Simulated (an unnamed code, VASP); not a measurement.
**WS2 in VASP and in the unnamed code**

```xyz
6
Lattice="3.2247 0.0000 0.0000 -1.6124 2.7927 0.0000 0.0000 0.0000 24.1602" Properties=species:S:1:pos:R:3 pbc="T T T"
W     0.0000    1.8618   15.3313
W     1.6124    0.9309    8.8290
S     0.0000    1.8618    7.2231
S     1.6124    0.9309   13.7242
S     0.0000    1.8618   10.4360
S     1.6124    0.9309   16.9371
```

Change from the starting cell: equal engineering shear yz, xz and xy +0.0000, equal normal strain along x, y and z +0.0250.

Alike in both runs: task single point; functional PBEsol; k mesh 12 × 12 × 2; occupations gaussian, width 0.05 eV; no spin polarisation.

|  | VASP | unnamed code |
| --- | --- | --- |
| version | VASP 6.6.1 | unnamed code |
| potentials or method | VASP PAW PBE potentials, release 64 (W_sv, S) | scalar-relativistic, plane waves, PAW |
| plane-wave cutoff (eV) | 500 | 420 |
| valence electrons in the cell | 52 | 52 |

```tsv
	VASP	unnamed code	unnamed code less VASP
gap on the k mesh at the Fermi level (eV)	1.50	1.49	-0.010
least direct gap on the mesh (eV)	1.73	1.73	-0.002
rms of the force components (eV/Å)	0.568	0.576	+0.0084
```

VASP's potentials were made for PBE, not for PBEsol, and the unnamed code warns of the same on its side. Atom by atom the forces differ by 0.008 eV/Å (rms over components).

Spin-orbit coupling is off throughout.

Cost of the runs:

|  | VASP | unnamed code |
| --- | --- | --- |
| wall time | not given | 18 s |
| run on | 1 core | 2 threads |
| processor | virtual AMD Turin | Arm Neoverse N1 |
| launch command | `mpirun -np 1 vasp_std > vasp.out` | `dft run input.yaml --threads 2 --pin off --max-ram 4096MiB --backend cpu --events-out ev --progress --plain --runs-dir out` |

Each time is that of a single run on a host shared with other jobs, which can slow it. A run may also have computed things that aren't shown. The unnamed code was a development build. These times show the scale of the cost.
